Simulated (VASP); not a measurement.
# Al2Cu (I4/mcm) in VASP: notebook, part 2 of 3

VASP 6.6.1.

### Step 4. Single point, PBEsol

This run uses another cell than the first one, of 13.73 Å³/atom.

Input file INCAR:

```
ALGO = Fast
EDIFF = 1E-6
ENCUT = 520
GGA = PS
ISIF = 2
ISMEAR = 0
LASPH = True
LCHARG = True
LELF = True
LREAL = False
LVHAR = True
LWAVE = False
NBANDS = 26
NELM = 100
PREC = Accurate
SIGMA = 0.15
```

Input file KPOINTS:

```
k-points
0
Gamma
  10 10 10
```

Input file POSCAR:

```
Al2Cu
1.0
   -2.9066000000      2.9066000000      2.4379500000
    2.9066000000     -2.9066000000      2.4379500000
    2.9066000000      2.9066000000     -2.4379500000
Al Cu
4 2
Direct
    0.1593210787      0.6593210787      0.8186421574
    0.6593210787      0.8406789213      0.5000000000
    0.8406789213      0.3406789213      0.1813578426
    0.3406789213      0.1593210787      0.5000000000
    0.7500000000      0.7500000000      0.0000000000
    0.2500000000      0.2500000000      0.0000000000
```

Potentials or basis: VASP PAW PBE potentials, release 64 (Al, Cu).

Launch:

```sh
$ cat potpaw_PBE.64/Al/POTCAR potpaw_PBE.64/Cu/POTCAR > POTCAR
$ mpirun -np 1 vasp_std > vasp.out
```

OUTCAR:

```text
EDIFF = 1E-6
   ENCUT = 520
   GGA = PS
   ISIF = 2
   ISMEAR = 0
   LASPH = True
   LREAL = False
   NELM = 100
   PREC = Accurate

 ion  position               nearest neighbor table
   1  0.159  0.659  0.819-   5 2.50   6 2.50   5 2.50   6 2.50   3 2.62   3 2.86   3 2.86   4 3.06
                             2 3.06   2 3.06   4 3.06   4 3.09   2 3.09   2 3.09   4 3.09
   2  0.659  0.841  0.500-   6 2.50   5 2.50   5 2.50   6 2.50   4 2.62   4 2.86   4 2.86   3 3.06
                             1 3.06   1 3.06   3 3.06   1 3.09   3 3.09   1 3.09   3 3.09
   3  0.841  0.341  0.181-   5 2.50   6 2.50   5 2.50   6 2.50   1 2.62   1 2.86   1 2.86   2 3.06
                             4 3.06   4 3.06   2 3.06   4 3.09   2 3.09   4 3.09   2 3.09
   4  0.341  0.159  0.500-   5 2.50   6 2.50   6 2.50   5 2.50   2 2.62   2 2.86   2 2.86   3 3.06
                             1 3.06   1 3.06   3 3.06   1 3.09   3 3.09   3 3.09   1 3.09
   5  0.750  0.750  0.000-   6 2.44   6 2.44   4 2.50   2 2.50   4 2.50   2 2.50   1 2.50   3 2.50
                             3 2.50   1 2.50
   6  0.250  0.250  0.000-   5 2.44   5 2.44   2 2.50   4 2.50   2 2.50   4 2.50   3 2.50   1 2.50
                             1 2.50   3 2.50

  LATTYP: Found a body centered tetragonal cell.
 ALAT       =     5.8132000000
 C/A-ratio  =     0.8387635038

  Lattice vectors:

 A1 = (  -2.9066000000,   2.9066000000,   2.4379500000)
 A2 = (   2.9066000000,  -2.9066000000,   2.4379500000)
 A3 = (   2.9066000000,   2.9066000000,  -2.4379500000)

Analysis of symmetry for initial positions (statically):
=====================================================================
 Subroutine PRICEL returns:
 Original cell was already a primitive cell.

 Routine SETGRP: Setting up the symmetry group for a
 body centered tetragonal supercell.

 Subroutine GETGRP returns: Found 16 space group operations
 (whereof  8 operations were pure point group operations)
 out of a pool of 16 trial point group operations.

The static configuration has the point symmetry C_4h.
 The point group associated with its full space group is D_4h.

Analysis of symmetry for dynamics (positions and initial velocities):
=====================================================================
 Subroutine PRICEL returns:
 Original cell was already a primitive cell.

 Routine SETGRP: Setting up the symmetry group for a
 body centered tetragonal supercell.

 Subroutine GETGRP returns: Found 16 space group operations
 (whereof  8 operations were pure point group operations)
 out of a pool of 16 trial point group operations.

The dynamic configuration has the point symmetry C_4h.
 The point group associated with its full space group is D_4h.

 Subroutine INISYM returns: Found 16 space group operations
 (whereof  8 operations are pure point group operations),
 and found     1 'primitive' translations

----------------------------------------------------------------------------------------

                                     Primitive cell

  volume of cell :      82.3864

  direct lattice vectors                    reciprocal lattice vectors
    -2.906600000  2.906600000  2.437950000     0.000000000  0.172022294  0.205090342
     2.906600000 -2.906600000  2.437950000     0.172022294  0.000000000  0.205090342
[... 54 lines left out ...]
  0.400000  0.000000 -0.000000      8.000000
  0.500000  0.000000 -0.000000      4.000000
[... 16 lines left out ...]
  0.300000  0.300000 -0.000000      8.000000
  0.400000  0.300000  0.000000     16.000000
 [... further k-points ...]
   k-points           NKPTS =    102   k-points in BZ     NKDIM =    102   number of bands    NBANDS=     26
   number of dos      NEDOS =    301   number of ions     NIONS =      6
   total plane-waves  NPLWV =  46656
   dimension x,y,z NGX =    36 NGY =   36 NGZ =   36
   dimension x,y,z NGXF=    72 NGYF=   72 NGZF=   72
   ions per type =               4   2
   NGX,Y,Z   is equivalent  to a cutoff of  12.52, 12.52, 12.52 a.u.
   NGXF,Y,Z  is equivalent  to a cutoff of  25.05, 25.05, 25.05 a.u.
 SYSTEM =  unknown system
   PREC   = accura    normal or accurate (medium, high low for compatibility)
   ISTART =      0    job   : 0-new  1-cont  2-samecut
   ICHARG =      2    charge: 1-file 2-atom 10-const
   ISPIN  =      1    spin polarized calculation?
   LNONCOLLINEAR =      F non collinear calculations
   LSORBIT =      F    spin-orbit coupling
   LASPH  =      T    aspherical Exc in radial PAW
   ENCUT  =  520.0 eV  38.22 Ry    6.18 a.u.   8.89  8.89  8.89*2*pi/ulx,y,z
   NELM   =    100;   NELMIN=  2; NELMDL= -5     # of ELM steps
   EDIFF  = 0.1E-05   stopping-criterion for ELM
   LREAL  =      F    real-space projection
   EDIFFG = 0.1E-04   stopping-criterion for IOM
   NSW    =      0    number of steps for IOM
   IBRION =     -1    ionic relax: 0-MD 1-quasi-New 2-CG
   NFREE  =      0    steps in history (QN), initial steepest desc. (CG)
   ISIF   =      2    stress and relaxation
   ISYM   =      2    0-nonsym 1-usesym 2-fastsym
   POTIM  = 0.5000    time-step for ionic-motion
   TEBEG  =    0.0;   TEEND  =   0.0 temperature during run
   PSTRESS=    0.0 pullay stress
   NELECT =      34.0000    total number of electrons
   NUPDOWN=      -1.0000    fix difference up-down
   EMIN   =  10.00;   EMAX   =-10.00  energy-range for DOS
   EFERMI =   0.00;   METHOD = LEGACY
   ISMEAR =     0;   SIGMA  =   0.15  broadening in eV -4-tet -1-fermi 0-gaus
   EFERMI_NEDOS =   21; number of points for ismear=-14 and -15
   IALGO  =     68    algorithm
   IMIX   =      4    mixing-type and parameters
     AMIX     =   0.40;   BMIX     =  1.00
     AMIX_MAG =   1.60;   BMIX_MAG =  1.00
  volume/ion in A,a.u.               =      13.73        92.66
  Fermi-wavevector in a.u.,A,eV,Ry     =   1.218847  2.303288 20.212668  1.485589
  Thomas-Fermi vector in A             =   2.354120
   LORBIT       =      0    0 simple, 1 ext, 2 COOP (PROOUT), +10 PAW based schemes
   GGA     = PS    functional components
   LHFCALC =     F    Hartree Fock is set to
   AEXX    =    0.0000 exact exchange contribution
   IVDW    =     0    specifies the selected vdW correction
   LEPSILON=     F    determine dielectric tensor
   LRPA    =     F    only Hartree local field effects (RPA)
 non-spin polarized calculation
 RMM-DIIS sequential band-by-band and
 Gauss-broadening in eV      SIGMA  =   0.15
  energy-cutoff  :      520.00
  volume of cell :       82.39
 maximum number of plane-waves:      2233
   NGX = 17   NGY = 17   NGZ = 17

 number of electron      34.0000021 magnetization

 Free energy of the ion-electron system (eV)
  ---------------------------------------------------
  ext. energy  EPLUGINS =         0.00000000
  ---------------------------------------------------
  free energy    TOTEN  =       -25.89105101 eV

  energy without entropy =      -25.87176245  energy(sigma->0) =      -25.88140673

 E-fermi :   8.7944     XC(G=0): -11.2991

 val. band max:        8.7817158949   @ k =  -0.3000  -0.3000   0.3000
 cond. band min:       8.7971541605   @ k =   0.2000   0.2000   0.2000
 fundamental gap:      0.0154382655
 Fermi energy:         8.7944027910

 k-point     1 :       0.0000    0.0000    0.0000
  band No.  band energies     occupation
      1      -2.5283      2.00000
      2       3.1631      2.00000
      3       3.2604      2.00000
      4       3.2604      2.00000
      5       3.3962      2.00000
      6       4.3004      2.00000
[... 685 lines left out ...]
     25      16.2951      0.00000
     26      16.6564      0.00000

 [... further k-points ...]

------------------------ aborting loop because EDIFF is reached ----------------------------------------

  FORCE on cell =-STRESS in cart. coord.  units (eV):
  Direction    XX          YY          ZZ          XY          YZ          ZX
  --------------------------------------------------------------------------------------
  -------------------------------------------------------------------------------------
  Total        4.4352969      4.4352969      1.1660883      0.0000000      0.0000000      0.0000000
  in kB       86.2537440     86.2537440     22.6770575      0.0000000      0.0000000      0.0000000
  external PRESSURE =      65.0615151 kB  Pullay stress =       0.0000000 kB

 VOLUME and BASIS-vectors are now :
 -----------------------------------------------------------------------------
  energy-cutoff  :      520.00
  volume of cell :       82.39
      direct lattice vectors                 reciprocal lattice vectors
    -2.906600000  2.906600000  2.437950000     0.000000000  0.172022294  0.205090342
     2.906600000 -2.906600000  2.437950000     0.172022294  0.000000000  0.205090342
     2.906600000  2.906600000 -2.437950000     0.172022294  0.172022294  0.000000000

 POSITION                                       TOTAL-FORCE (eV/Angst)
 -----------------------------------------------------------------------------------
      3.83277      0.92617      0.00000         0.069254      0.069254     -0.000000
      1.98043      0.92617      2.43795        -0.069254      0.069254     -0.000000
     -0.92617      1.98043      2.43795        -0.069254     -0.069254      0.000000
      0.92617      1.98043      0.00000         0.069254     -0.069254     -0.000000
      0.00000      0.00000      3.65692        -0.000000      0.000000     -0.000000
      0.00000      0.00000      1.21897        -0.000000      0.000000     -0.000000
 -----------------------------------------------------------------------------------
    total drift:                                0.000000      0.000000      0.000000

  FREE ENERGIE OF THE ION-ELECTRON SYSTEM (eV)
  ---------------------------------------------------
  free  energy   TOTEN  =       -25.8910510098 eV

  energy  without entropy=      -25.8717624469  energy(sigma->0) =      -25.88140673
```

It took 2.3 min on 1 thread of Intel Xeon Platinum 8559C (Emerald Rapids), shared host; peak memory 0.32 GiB.

Results:

```yaml
Free_energy: -25.8911 eV
Pressure: 6.5 GPa
Largest_force: 0.098 eV/Å
Band_gap_on_the_k_mesh: zero (bands 17 and 18 overlap by 4.16 eV)
```

Forces on the atoms (eV/Å):
```
Al   0.069  0.069  0.000
Al  -0.069  0.069  0.000
Al  -0.069 -0.069  0.000
Al   0.069 -0.069  0.000
Cu   0.000  0.000  0.000
Cu   0.000  0.000  0.000
```

Stress tensor (GPa, compression positive):
```
8.63 0.00 0.00
0.00 8.63 0.00
0.00 0.00 2.27
```

Levels at points of the mesh, in eV from the Fermi level:
```csv
k point,band 15,band 16,band 17,band 18,band 19,band 20
"(0.00, 0.00, 0.00)",-1.78,-1.45,-1.45,-1.00,-0.01,0.00
"(0.50, 0.00, 0.00)",-2.70,-2.70,0.40,0.40,3.99,3.99
"(0.50, 0.50, 0.00)",-1.40,-1.36,-0.91,-0.75,1.16,1.70
"(0.50, 0.50, 0.50)",-3.47,-2.06,2.53,2.95,2.95,3.62
```

Caveat: the stress differs along the axes, from 2 to 9 GPa; the PAW data sets were made with another functional, which shifts forces and pressure a little.

[end of part 2 of 3]

The gap in the log of VASP goes by the Fermi energy; the results here count the filled bands.